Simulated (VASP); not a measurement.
# Ta2Si (I4/mcm) in VASP: single point with r2SCAN+rVV10

Aim: the single point of Ta2Si with r2SCAN+rVV10.

Everything below comes from runs of VASP 6.6.1. Logs are shortened: lines on timing, memory, paths and dates and some standing lists are left out, and cuts for length are marked.

## Step 1: The cell of the first run

It takes space group I4/mcm (No. 140, tetragonal). Conventional cell: a = 6.155 Å, b = 6.155 Å, c = 5.038 Å, α = 90.00°, β = 90.00°, γ = 90.00°. Ta (site symmetry m2m) has 4 Si at 2.62 Å and 11 Ta at 2.84 to 3.26 Å within 3.5 Å. Within 3.3 Å of Si (site symmetry 422) lie 2 Si at 2.52 Å and 8 Ta at 2.62 Å.

## Step 2: Single point, r2SCAN+rVV10

POSCAR reads:

```
Ta2Si
1.0
   -3.0774939398      3.0774939398      2.5191280168
    3.0774939398     -3.0774939398      2.5191280168
    3.0774939398      3.0774939398     -2.5191280168
Ta Si
4 2
Direct
    0.6634090006      0.8365909994      0.5000000000
    0.8365909994      0.3365909994      0.1731819989
    0.3365909994      0.1634090006      0.5000000000
    0.1634090006      0.6634090006      0.8268180011
    0.2500000000      0.2500000000      0.0000000000
    0.7500000000      0.7500000000      0.0000000000
```

INCAR.step1 reads:

```
PREC     = Accurate       # precision mode
ENCUT    = 550            # plane-wave cutoff, eV
ISMEAR   = 0              # smearing method
SIGMA    = 0.1            # smearing width, eV
LREAL    = False          # projectors in reciprocal space
LASPH    = True           # aspherical terms in the spheres
NELM     = 120            # most SCF steps
NBANDS   = 39             # bands
GGA      = PE             # functional
ALGO     = Normal         # electronic algorithm
EDIFF    = 1E-5           # SCF threshold, eV
LWAVE    = True           # write WAVECAR
LCHARG   = False          # write CHGCAR
GGA_COMPAT= False
```

INCAR.step2 reads:

```
PREC     = Accurate       # precision mode
ENCUT    = 550            # plane-wave cutoff, eV
EDIFF    = 1E-6           # SCF threshold, eV
ISMEAR   = 0              # smearing method
SIGMA    = 0.1            # smearing width, eV
LREAL    = False          # projectors in reciprocal space
LASPH    = True           # aspherical terms in the spheres
NELM     = 120            # most SCF steps
ALGO     = Normal         # electronic algorithm
ISIF     = 2              # what is computed and relaxed
LWAVE    = False          # write WAVECAR
LCHARG   = False          # write CHGCAR
METAGGA  = R2SCAN         # meta-GGA
LMIXTAU  = True         
LUSE_VDW = True         
IVDW_NL  = 2            
BPARAM   = 11.95        
CPARAM   = 0.0093       
NBANDS   = 39             # bands
ISTART   = 1            
GGA_COMPAT= False
```

KPOINTS reads:

```
Automatic mesh
0
Gamma
  10 10 10
```

Potentials or basis: VASP PAW PBE potentials, release 64 (Ta_sv_GW, Si).

Launch:

```console
$ cat potpaw_PBE.64/Ta_sv_GW/POTCAR potpaw_PBE.64/Si/POTCAR > POTCAR
$ cp INCAR.step1 INCAR
$ mpirun -np 1 vasp_std > vasp.out
$ cp INCAR.step2 INCAR
$ mpirun -np 1 vasp_std > vasp.out
```

OUTCAR:

```text
PREC = Accurate
   ENCUT = 550
   EDIFF = 1E-6
   ISMEAR = 0
   LREAL = False
   LASPH = True
   NELM = 120
   ISIF = 2
   METAGGA = R2SCAN
   IVDW_NL = 2
   BPARAM = 11.95
   ISTART = 1

 ion  position               nearest neighbor table
   1  0.663  0.837  0.500-   5 2.62   6 2.62   6 2.62   5 2.62   3 2.84   3 2.94   3 2.94   2 3.22
                             4 3.22   4 3.22   2 3.22   4 3.26   2 3.26   4 3.26   2 3.26
   2  0.837  0.337  0.173-   6 2.62   5 2.62   5 2.62   6 2.62   4 2.84   4 2.94   4 2.94   1 3.22
                             3 3.22   3 3.22   1 3.22   1 3.26   3 3.26   3 3.26   1 3.26
   3  0.337  0.163  0.500-   6 2.62   5 2.62   5 2.62   6 2.62   1 2.84   1 2.94   1 2.94   2 3.22
                             4 3.22   4 3.22   2 3.22   4 3.26   2 3.26   2 3.26   4 3.26
   4  0.163  0.663  0.827-   6 2.62   5 2.62   5 2.62   6 2.62   2 2.84   2 2.94   2 2.94   3 3.22
                             1 3.22   1 3.22   3 3.22   3 3.26   1 3.26   1 3.26   3 3.26
   5  0.250  0.250  0.000-   6 2.52   6 2.52   1 2.62   3 2.62   1 2.62   3 2.62   2 2.62   4 2.62
                             4 2.62   2 2.62
   6  0.750  0.750  0.000-   5 2.52   5 2.52   3 2.62   1 2.62   3 2.62   1 2.62   4 2.62   2 2.62
                             4 2.62   2 2.62

  LATTYP: Found a body centered tetragonal cell.
 ALAT       =     6.1549878796
 C/A-ratio  =     0.8185647368

  Lattice vectors:

 A1 = (  -3.0774939398,   3.0774939398,   2.5191280168)
 A2 = (   3.0774939398,  -3.0774939398,   2.5191280168)
 A3 = (   3.0774939398,   3.0774939398,  -2.5191280168)

Analysis of symmetry for initial positions (statically):
=====================================================================
 Subroutine PRICEL returns:
 Original cell was already a primitive cell.

 Routine SETGRP: Setting up the symmetry group for a
 body centered tetragonal supercell.

 Subroutine GETGRP returns: Found 16 space group operations
 (whereof  8 operations were pure point group operations)
 out of a pool of 16 trial point group operations.

The static configuration has the point symmetry C_4h.
 The point group associated with its full space group is D_4h.

Analysis of symmetry for dynamics (positions and initial velocities):
=====================================================================
 Subroutine PRICEL returns:
 Original cell was already a primitive cell.

 Routine SETGRP: Setting up the symmetry group for a
 body centered tetragonal supercell.

 Subroutine GETGRP returns: Found 16 space group operations
 (whereof  8 operations were pure point group operations)
 out of a pool of 16 trial point group operations.

The dynamic configuration has the point symmetry C_4h.
 The point group associated with its full space group is D_4h.

 Subroutine INISYM returns: Found 16 space group operations
 (whereof  8 operations are pure point group operations),
 and found     1 'primitive' translations

----------------------------------------------------------------------------------------

                                     Primitive cell

  volume of cell :      95.4343

  direct lattice vectors                    reciprocal lattice vectors
    -3.077493940  3.077493940  2.519128017     0.000000000  0.162469857  0.198481378
     3.077493940 -3.077493940  2.519128017     0.162469857  0.000000000  0.198481378
     3.077493940  3.077493940 -2.519128017     0.162469857  0.162469857  0.000000000

  length of vectors
     5.028711949  5.028711949  5.028711949     0.256498171  0.256498171  0.229767075

  position of ions in fractional coordinates (direct lattice)
     0.663409001  0.836590999  0.500000000
     0.836590999  0.336590999  0.173181999
     0.336590999  0.163409001  0.500000000
     0.163409001  0.663409001  0.826818001
     0.250000000  0.250000000  0.000000000
     0.750000000  0.750000000  0.000000000

  ion indices of the primitive-cell ions
   primitive index   ion index
                 1           1
                 2           2
                 3           3
                 4           4
                 5           5
                 6           6

----------------------------------------------------------------------------------------

 KPOINTS: Automatic mesh

Automatic generation of k-mesh.
 Grid dimensions read from file:
 generate k-points for:   10   10   10

 Generating k-lattice:

  Cartesian coordinates                     Fractional coordinates (reciprocal lattice)
     0.000000000  0.016246986  0.019848138     0.100000000  0.000000000  0.000000000
     0.016246986  0.000000000  0.019848138     0.000000000  0.100000000  0.000000000
     0.016246986  0.016246986  0.000000000     0.000000000  0.000000000  0.100000000

  Length of vectors
     0.025649817  0.025649817  0.022976708

  Shift w.r.t. Gamma in fractional coordinates (k-lattice)
     0.000000000  0.000000000  0.000000000

 Subroutine IBZKPT returns following result:
 ===========================================

 Found    102 irreducible k-points:

 Following reciprocal coordinates:
            Coordinates               Weight
  0.000000  0.000000  0.000000      1.000000
  0.100000  0.000000  0.000000      8.000000
  0.200000  0.000000  0.000000      8.000000
  0.300000  0.000000 -0.000000      8.000000
  0.400000  0.000000 -0.000000      8.000000
  0.500000  0.000000  0.000000      4.000000
[... 16 lines left out ...]
  0.300000  0.300000 -0.000000      8.000000
  0.400000  0.300000 -0.000000     16.000000
 [... further k-points ...]
   k-points           NKPTS =    102   k-points in BZ     NKDIM =    102   number of bands    NBANDS=     39
   number of dos      NEDOS =    301   number of ions     NIONS =      6
   total plane-waves  NPLWV =  64000
   dimension x,y,z NGX =    40 NGY =   40 NGZ =   40
   dimension x,y,z NGXF=    80 NGYF=   80 NGZF=   80
   ions per type =               4   2
   NGX,Y,Z   is equivalent  to a cutoff of  13.22, 13.22, 13.22 a.u.
   NGXF,Y,Z  is equivalent  to a cutoff of  26.45, 26.45, 26.45 a.u.
 SYSTEM =  unknown system
   PREC   = accura    normal or accurate (medium, high low for compatibility)
   ISTART =      1    job   : 0-new  1-cont  2-samecut
   ICHARG =      0    charge: 1-file 2-atom 10-const
   ISPIN  =      1    spin polarized calculation?
   LNONCOLLINEAR =      F non collinear calculations
   LSORBIT =      F    spin-orbit coupling
   LASPH  =      T    aspherical Exc in radial PAW
   ENCUT  =  550.0 eV  40.42 Ry    6.36 a.u.   9.62  9.62  9.62*2*pi/ulx,y,z
   NELM   =    120;   NELMIN=  2; NELMDL=  0     # of ELM steps
   EDIFF  = 0.1E-05   stopping-criterion for ELM
   LREAL  =      F    real-space projection
   EDIFFG = 0.1E-04   stopping-criterion for IOM
   NSW    =      0    number of steps for IOM
   IBRION =     -1    ionic relax: 0-MD 1-quasi-New 2-CG
   NFREE  =      0    steps in history (QN), initial steepest desc. (CG)
   ISIF   =      2    stress and relaxation
   ISYM   =      2    0-nonsym 1-usesym 2-fastsym
   POTIM  = 0.5000    time-step for ionic-motion
   TEBEG  =    0.0;   TEEND  =   0.0 temperature during run
   PSTRESS=    0.0 pullay stress
   NELECT =      60.0000    total number of electrons
   NUPDOWN=      -1.0000    fix difference up-down
   EMIN   =  10.00;   EMAX   =-10.00  energy-range for DOS
   EFERMI =   0.00;   METHOD = LEGACY
   ISMEAR =     0;   SIGMA  =   0.10  broadening in eV -4-tet -1-fermi 0-gaus
   EFERMI_NEDOS =   21; number of points for ismear=-14 and -15
   IALGO  =     38    algorithm
   IMIX   =      4    mixing-type and parameters
     AMIX     =   0.40;   BMIX     =  1.00
     AMIX_MAG =   1.60;   BMIX_MAG =  1.00
  volume/ion in A,a.u.               =      15.91       107.34
  Fermi-wavevector in a.u.,A,eV,Ry     =   1.402460  2.650264 26.761204  1.966893
  Thomas-Fermi vector in A             =   2.525219
   LORBIT       =      0    0 simple, 1 ext, 2 COOP (PROOUT), +10 PAW based schemes
   METAGGA = R2SCAN    functional components
   LHFCALC =     F    Hartree Fock is set to
   AEXX    =    0.0000 exact exchange contribution
   IVDW_NL    =     2    kernel type
   BPARAM     =11.9500
   IVDW    =     0    specifies the selected vdW correction
   LEPSILON=     F    determine dielectric tensor
   LRPA    =     F    only Hartree local field effects (RPA)
 non-spin polarized calculation
 Gauss-broadening in eV      SIGMA  =   0.10
  energy-cutoff  :      550.00
  volume of cell :       95.43
 maximum number of plane-waves:      2877
   NGX = 19   NGY = 19   NGZ = 19

 number of electron      59.9999994 magnetization

 Free energy of the ion-electron system (eV)
  ---------------------------------------------------
  ext. energy  EPLUGINS =         0.00000000
  ---------------------------------------------------
  free energy    TOTEN  =      -223.97701336 eV

  energy without entropy =     -223.96214208  energy(sigma->0) =     -223.96957772

 E-fermi :  11.3477     XC(G=0): -13.8254

 val. band max:       11.3448652110   @ k =  -0.3000   0.3000   0.0000
 cond. band min:      11.3496174723   @ k =  -0.2000   0.2000   0.2000
 fundamental gap:      0.0047522613
 Fermi energy:        11.3477355078

 k-point     1 :       0.0000    0.0000    0.0000
  band No.  band energies     occupation
      1     -58.4824      2.00000
      2     -58.4388      2.00000
      3     -58.3922      2.00000
      4     -58.3922      2.00000
      5     -24.4373      2.00000
      6     -24.4323      2.00000
[... 31 lines left out ...]
     38      15.9587      0.00000
     39      17.4065      0.00000

 k-point     2 :       0.1000    0.0000    0.0000
  band No.  band energies     occupation
      1     -58.4801      2.00000
      2     -58.4384      2.00000
      3     -58.3937      2.00000
      4     -58.3935      2.00000
      5     -24.4677      2.00000
      6     -24.4611      2.00000
[... 31 lines left out ...]
     38      15.7025      0.00000
     39      17.0034      0.00000

 k-point     3 :       0.2000    0.0000    0.0000
  band No.  band energies     occupation
      1     -58.4735      2.00000
      2     -58.4372      2.00000
      3     -58.3981      2.00000
      4     -58.3970      2.00000
      5     -24.5026      2.00000
      6     -24.5007      2.00000
[... 832 lines left out ...]
 k-point    23 :       0.3000    0.3000   -0.0000
  band No.  band energies     occupation
      1     -58.4437      2.00000
      2     -58.4353      2.00000
      3     -58.4185      2.00000
      4     -58.4084      2.00000
      5     -24.5635      2.00000
      6     -24.4673      2.00000
[... 31 lines left out ...]
     38      15.1633      0.00000
     39      16.0782      0.00000

 k-point    24 :       0.4000    0.3000   -0.0000
  band No.  band energies     occupation
      1     -58.4513      2.00000
      2     -58.4298      2.00000
      3     -58.4219      2.00000
      4     -58.4029      2.00000
      5     -24.5445      2.00000
      6     -24.4628      2.00000
[... 31 lines left out ...]
     38      15.4045      0.00000
     39      15.8560      0.00000

 [... further k-points ...]
[... 5 lines left out ...]
  --------------------------------------------------------------------------------------
  -------------------------------------------------------------------------------------
  Total       -0.2204312     -0.2204312     -0.2550012      0.0000000     -0.0000000      0.0000000
  in kB       -3.7006586     -3.7006586     -4.2810290      0.0000000     -0.0000000      0.0000000
  external PRESSURE =      -3.8941154 kB  Pullay stress =       0.0000000 kB

 VOLUME and BASIS-vectors are now :
 -----------------------------------------------------------------------------
  energy-cutoff  :      550.00
  volume of cell :       95.43
      direct lattice vectors                 reciprocal lattice vectors
    -3.077493940  3.077493940  2.519128017     0.000000000  0.162469857  0.198481378
     3.077493940 -3.077493940  2.519128017     0.162469857  0.000000000  0.198481378
     3.077493940  3.077493940 -2.519128017     0.162469857  0.162469857  0.000000000

 POSITION                                       TOTAL-FORCE (eV/Angst)
 -----------------------------------------------------------------------------------
      2.07171      1.00578      2.51913         0.002691     -0.002691     -0.000000
     -1.00578      2.07171      2.51913         0.002691      0.002691      0.000000
      1.00578      2.07171      0.00000        -0.002691      0.002691      0.000000
      4.08327      1.00578      0.00000        -0.002691     -0.002691     -0.000000
      0.00000      0.00000      1.25956        -0.000000      0.000000     -0.000000
      0.00000      0.00000      3.77869        -0.000000      0.000000     -0.000000
 -----------------------------------------------------------------------------------
    total drift:                               -0.000000      0.000000     -0.000000

  FREE ENERGIE OF THE ION-ELECTRON SYSTEM (eV)
  ---------------------------------------------------
  free  energy   TOTEN  =      -223.9770133578 eV

  energy  without entropy=     -223.9621420830  energy(sigma->0) =     -223.96957772
```

Run time: 18 min. Hardware: 1 thread of Intel Xeon 6975P-C (Granite Rapids), shared host; peak memory 0.73 GiB.

What came out:

```
Free energy            : -223.9770 eV
Pressure               : -0.4 GPa
Largest force          : 0.004 eV/Å
Band gap on the k mesh : zero (bands 30 and 31 overlap by 0.80 eV)
```

Forces in eV/Å, atoms in the order of the input:
```
Ta   0.003 -0.003  0.000
Ta   0.003  0.003  0.000
Ta  -0.003  0.003  0.000
Ta  -0.003 -0.003  0.000
Si   0.000  0.000  0.000
Si   0.000  0.000  0.000
```

Caveat: the PAW data sets were made with another functional, which shifts forces and pressure a little; spin-orbit coupling is left out, which moves the levels of the heavy elements.
